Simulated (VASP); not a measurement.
Crystal: HfO2.

```
Hf O
1.0
     0.00000    2.55750    2.55750
     2.55750    0.00000    2.55750
     2.55750    2.55750    0.00000
Hf O
1 2
Direct
  0.00000 0.00000 0.00000
  0.25000 0.25000 0.25000
  0.75000 0.75000 0.75000
```

```yaml
Program: VASP 6.6.1
Task: relaxation of cell and atoms
Functional: PBE
Potentials_or_basis: VASP PAW PBE potentials, release 64 (Hf_pv, O)
Cutoff: 600 eV
k_mesh: 6 × 6 × 6
Occupations: gaussian, width 0.01 eV
Spin: no spin polarisation
```

At the start: pressure -6.2 GPa; volume 11.15 Å³/atom.

How do energy, volume and symmetry change on relaxing?

Over 3 steps the energy falls by 5.7 meV/atom and the volume is 10.87 Å³/atom (-2.6 %); space group Fm-3m (No. 225, to 0.1 Å) before and after.

Step by step:
```tsv
step	energy change (eV)	largest force (eV/Å)	pressure (GPa)	volume (Å³)
1	0.0000	0.0000	-6.24	33.46
2	0.0194	0.0000	10.19	31.40
3	-0.0172	0.0000	-0.05	32.60
```

Final structure:
```
Hf O
1.0
     0.00000    2.53545    2.53545
     2.53545    0.00000    2.53545
     2.53545    2.53545    0.00000
Hf O
1 2
Direct
  0.00000 0.00000 0.00000
  0.25000 0.25000 0.25000
  0.75000 0.75000 0.75000
```

Time and hardware: the PBE cell relaxation behind this (3 atoms in its input) took 55 s on one MPI rank of Intel Xeon 8481C. Launch command: `mpirun -np 1 vasp_std > vasp.out`. The host was shared with other jobs.
